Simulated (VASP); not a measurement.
Crystal: GaSeF.

```xyz
3
Lattice="4.2598 0.0000 0.0000 0.0000 1.9116 4.3050 0.0000 -1.9116 4.3050" Properties=species:S:1:pos:R:3 pbc="T T T"
Ga    2.1299    0.0000    8.4221
Se    2.1299    0.0000    2.0244
F     2.1299    0.0000    4.2815
```

The cell was generated, and may not be a known phase.

```yaml
Program: VASP 6.6.1
Task: relaxation of cell and atoms
Functional: PBE
Potentials_or_basis: VASP PAW PBE potentials, release 64 (Ga_d, Se, F)
Cutoff: 600 eV
k_mesh: 3 × 4 × 4
Occupations: gaussian, width 0.15 eV
Spin: no spin polarisation
```

At the start: pressure 12.6 GPa; volume 23.37 Å³/atom.

Question: Where does the relaxation end?

Answer: Over 19 steps the energy falls by 319.6 meV/atom and the volume is 26.09 Å³/atom (+11.6 %); space group Amm2 (No. 38, to 0.1 Å) before and after.

Step by step:
```csv
step,energy change (eV),largest force (eV/Å),pressure (GPa),volume (Å³)
1,0.0000,2.5845,12.63,70.11
2,-0.3119,0.3508,-5.02,90.14
3,-0.5973,0.7045,-0.50,80.33
4,-0.5976,0.7261,-0.33,80.10
5,-0.5975,0.7458,-0.17,79.90
6,-0.6486,0.6255,-0.40,79.96
7,-0.7125,1.0358,-0.65,80.02
8,-0.7417,0.9813,-0.71,79.79
9,-0.8208,0.8065,-0.80,79.10
10,-0.9250,0.3920,-0.30,77.62
11,-0.7347,0.6485,5.25,74.36
12,-0.9341,0.3567,0.31,77.09
13,-0.9357,0.2884,0.76,76.67
14,-0.9363,0.3093,0.61,76.80
15,-0.9474,0.1129,-0.08,77.66
16,-0.9494,0.0589,-0.54,78.29
17,-0.9560,0.0894,0.00,77.98
18,-0.9570,0.1139,0.32,77.81
19,-0.9589,0.0694,0.25,78.26
```

Final structure:
```
Ga Se F
1.0
     4.67603    0.00000    0.00000
     0.00000    1.99250    4.20006
     0.00000   -1.99250    4.20006
Ga Se F
1 1 1
Direct
  0.50000 0.93201 0.93201
  0.50000 0.23444 0.23444
  0.50000 0.54413 0.54413
```

Caveat: the k points lie up to 0.45 Å⁻¹ apart in the final cell, too coarse for converged energies and pressures of a metal; the relaxation stopped at a loose force limit of 0.08 eV/Å, so its end isn't a converged minimum.

Time and hardware: the PBE cell relaxation behind this (3 atoms in its input) needed 6.3 min of wall time on one MPI rank of Intel Xeon (Emerald Rapids). Launch command: `mpirun -np 1 vasp_std > vasp.out`. The host was shared with other jobs, which can slow a run.
